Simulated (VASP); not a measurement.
Here is a VASP 6.6.1 calculation.

Contents of INCAR:

```
ALGO = Normal
EDIFF = 1E-7
ENCUT = 520
GGA = PE
ISIF = 2
ISMEAR = -1
LASPH = True
LCHARG = False
LREAL = False
LWAVE = False
NBANDS = 23
NELM = 100
PREC = Accurate
SIGMA = 0.06122561905347299
```

Contents of KPOINTS:

```
k-points
0
Gamma
  9 9 9
```

File POSCAR:

```
CeO3
1.0
    4.3094797706      0.0000000000      0.0000000000
    0.0000000000      4.3094797706      0.0000000000
    0.0000000000      0.0000000000      4.3094797706
Ce O
1 3
Direct
    0.0000000000      0.0000000000      0.0000000000
    0.5000000000      0.0000000000      0.0000000000
    0.0000000000      0.5000000000      0.0000000000
    0.0000000000      0.0000000000      0.5000000000
```

Potentials or basis: VASP PAW PBE potentials, release 64 (Ce, O).

Run with:

```sh
$ cat potpaw_PBE.64/Ce/POTCAR potpaw_PBE.64/O/POTCAR > POTCAR
$ mpirun -np 1 vasp_std > vasp.out
```

Q: Estimate the pressure.

A: 0.9 GPa.

Q: Predict the band gap on the k mesh.

A: Zero (band 15 reaches -0.37 eV, above the bottom of band 16 at -1.08 eV).

Caveat: spin-orbit coupling is left out, which moves the levels of the heavy elements; the run has no spin polarisation; without U or exact exchange the f levels are misplaced, which can close gaps and shift moments and volumes. With open d or f shells a metallic result of PBE can be an artefact of self-interaction; +U or a hybrid may open a gap.

The PBE single point behind this (4 atoms in its input) needed 58 s on one MPI rank of Intel Xeon Platinum 8488C (Sapphire Rapids). The host was shared with other jobs.
